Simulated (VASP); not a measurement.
The system is Al2Cu.

```
Al Cu
1.0
     4.41324    0.00000    0.00000
    -2.20662    3.82197    0.00000
     0.00000    0.00000    2.80545
Al Cu
2 1
Direct
  0.33333 0.66667 0.50000
  0.66667 0.33333 0.50000
  0.00000 0.00000 0.00000
```

| Item | Value |
| --- | --- |
| Program | VASP 6.6.1 |
| Task | relaxation of cell and atoms |
| Functional | PBE |
| Potentials or basis | VASP PAW PBE potentials, release 64 (Al, Cu) |
| Cutoff | 600 eV |
| k mesh | 12 × 12 × 14 |
| Occupations | gaussian, width 0.1 eV |
| Spin | no spin polarisation |

At the start: pressure 0.2 GPa; volume 15.77 Å³/atom.

Where does the relaxation end?

Over 11 steps the energy falls by 20.1 meV/atom and the volume is 15.74 Å³/atom (-0.2 %); space group P6/mmm (No. 191, to 0.1 Å) before and after.

The path:
```tsv
step	energy change (eV)	largest force (eV/Å)	pressure (GPa)	volume (Å³)
1	0.0000	0.0000	0.24	47.32
2	-0.0379	0.0000	-0.18	47.47
3	-0.0593	0.0000	-0.62	47.60
4	-0.0593	0.0000	-0.82	47.60
5	-0.0599	0.0000	0.93	46.92
6	-0.0603	0.0000	0.05	47.17
7	-0.0603	0.0000	-0.18	47.21
8	-0.0603	0.0000	-0.16	47.18
9	-0.0603	0.0000	0.05	47.17
10	-0.0604	0.0000	-0.16	47.21
11	-0.0604	0.0000	-0.03	47.21
```

Final structure:
```
Al Cu
1.0
     4.52307    0.00000    0.00000
    -2.26153    3.91709    0.00000
     0.00000    0.00000    2.66453
Al Cu
2 1
Direct
  0.33333 0.66667 0.50000
  0.66667 0.33333 0.50000
  0.00000 0.00000 0.00000
```

Time and hardware: the PBE cell relaxation behind this (3 atoms in its input) took 9.3 min on one MPI rank of Intel Xeon Platinum 8259CL (Skylake/Cascade Lake). Launch command: `mpirun -np 1 vasp_std > vasp.out`. The host was shared with other jobs, which can slow a run.
